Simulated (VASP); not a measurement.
## MgS: elastic constants with LDA

MgS:

```
Mg S
1.0
     0.00000    2.52697    2.52697
     2.52697    0.00000    2.52697
     2.52697    2.52697    0.00000
Mg S
1 1
Direct
  0.00000 0.00000 0.00000
  0.50000 0.50000 0.50000
```

| Item | Value |
| --- | --- |
| Program | VASP 6.6.1 |
| Task | elastic constants |
| Functional | LDA |
| Potentials or basis | VASP PAW LDA potentials, release 64 (Mg, S) |
| Cutoff | 600 eV |
| k mesh | 8 × 8 × 8 |
| Occupations | gaussian, width 0.01 eV |
| Spin | no spin polarisation |
| Dipole correction | no |
| Ions in elastic constants | relaxed |
| Further INCAR settings | ALGO = Normal; EDIFF = 1e-08; IBRION = 6; POTIM = 0.015; NSW = 1; ISIF = 3 |

| Item | Value |
| --- | --- |
| Elastic constants C11, C12, C44 | 201, 48, 60 GPa |
| Voigt bulk modulus | 99 GPa |
| Highest phonon frequency at Γ, LO-TO splitting left out | 284 cm⁻¹ |

Phonon frequencies in cm⁻¹ (negative: imaginary):
```
              q point        frequencies
(0.000, 0.000, 0.000)  0 0 0 284 284 284
```

Elastic tensor in Voigt notation (GPa, in the Cartesian axes of the cell as first typed):
```
201  48  48   0   0   0
 48 201  48   0   0   0
 48  48 201   0   0   0
  0   0   0  60   0   0
  0   0   0   0  60   0
  0   0   0   0   0  60
```

Clamped-ion elastic tensor (GPa):
```
201  48  48   0   0   0
 48 201  48   0   0   0
 48  48 201   0   0   0
  0   0   0  60   0   0
  0   0   0   0  60   0
  0   0   0   0   0  60
```

It took 2.6 min on 1 thread of Intel(R) Xeon(R) 6975P-C (Granite Rapids), on a shared host, peak memory 0.23 GiB.

On the elastic constants: the cell is under a pressure of 3.5 GPa, the mean of the first three numbers on the first "in kB" line of OUTCAR. By convention, VASP's IBRION = 6 tables give the curvature of the energy in logarithmic strain, while the moduli and stability follow from the slopes of stress against strain. In a stressed cell the two differ by the pressure in the nine constants of the upper-left block (C11, C12, …, C33). So 3.5 GPa was added to those nine, and the others, such as C44, are unchanged. That makes C11 201 GPa in place of 198, and the Voigt bulk modulus 99 GPa in place of 96.

Caveat: the cell is under stress, which shifts elastic constants.
